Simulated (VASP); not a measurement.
Wanted: the native input for a VASP 6.6.1 run.

```
Task                   : single point
Functional             : r2SCAN
Potentials or basis    : VASP PAW PBE potentials, release 64 (Cs_sv, H)
Cutoff                 : 550 eV
k mesh                 : 6 × 6 × 6
Occupations            : gaussian, width 0.01 eV
Spin                   : no spin polarisation
Dipole correction      : no
Further INCAR settings : ALGO = Normal; EDIFF = 1e-06; NBANDS = 12
```

Crystal: CsH.

```
CELL_PARAMETERS angstrom
4.14738 0.00000 0.00000
0.00000 4.14738 0.00000
0.00000 0.00000 4.14738
ATOMIC_POSITIONS crystal
Cs 0.00000 0.00000 0.00000
H 0.50000 0.50000 0.50000
```

One way to write it, as run:

POSCAR

```
CsH
1.0
    4.1473777624      0.0000000000      0.0000000000
    0.0000000000      4.1473777624      0.0000000000
    0.0000000000      0.0000000000      4.1473777624
Cs H
1 1
Direct
    0.0000000000      0.0000000000      0.0000000000
    0.5000000000      0.5000000000      0.5000000000
```

INCAR.step1

```
PREC = Accurate
ENCUT = 550
ISMEAR = 0
SIGMA = 0.01
LREAL = False
LASPH = True
NELM = 120
NBANDS = 12
GGA = PE
ALGO = Normal
EDIFF = 1E-5
LWAVE = True
LCHARG = False
GGA_COMPAT = False
```

INCAR.step2

```
PREC = Accurate
ENCUT = 550
EDIFF = 1E-6
ISMEAR = 0
SIGMA = 0.01
LREAL = False
LASPH = True
NELM = 120
ALGO = Normal
ISIF = 2
LWAVE = False
LCHARG = False
METAGGA = R2SCAN
LMIXTAU = True
NBANDS = 12
ISTART = 1
GGA_COMPAT = False
```

KPOINTS

```
regular mesh
0
Gamma
  6 6 6
```

Potentials or basis: VASP PAW PBE potentials, release 64 (Cs_sv, H).

The run is started by

```console
$ cat potpaw_PBE.64/Cs_sv/POTCAR potpaw_PBE.64/H/POTCAR > POTCAR
$ cp INCAR.step1 INCAR
$ mpirun -np 1 vasp_std > vasp.out
$ cp INCAR.step2 INCAR
$ mpirun -np 1 vasp_std > vasp.out
```

Results of the run:

| Item | Value |
| --- | --- |
| Pressure | -2.0 GPa |
| Band gap on the k mesh | 2.71 eV (least direct gap 3.17 eV) |

Caveat: the PAW data sets were made with another functional, which shifts forces and pressure a little; spin-orbit coupling is left out, which moves the levels of the heavy elements.

Run time: 62 s on 1 thread of Intel Xeon 8481C (shared host), peak memory 0.18 GiB.
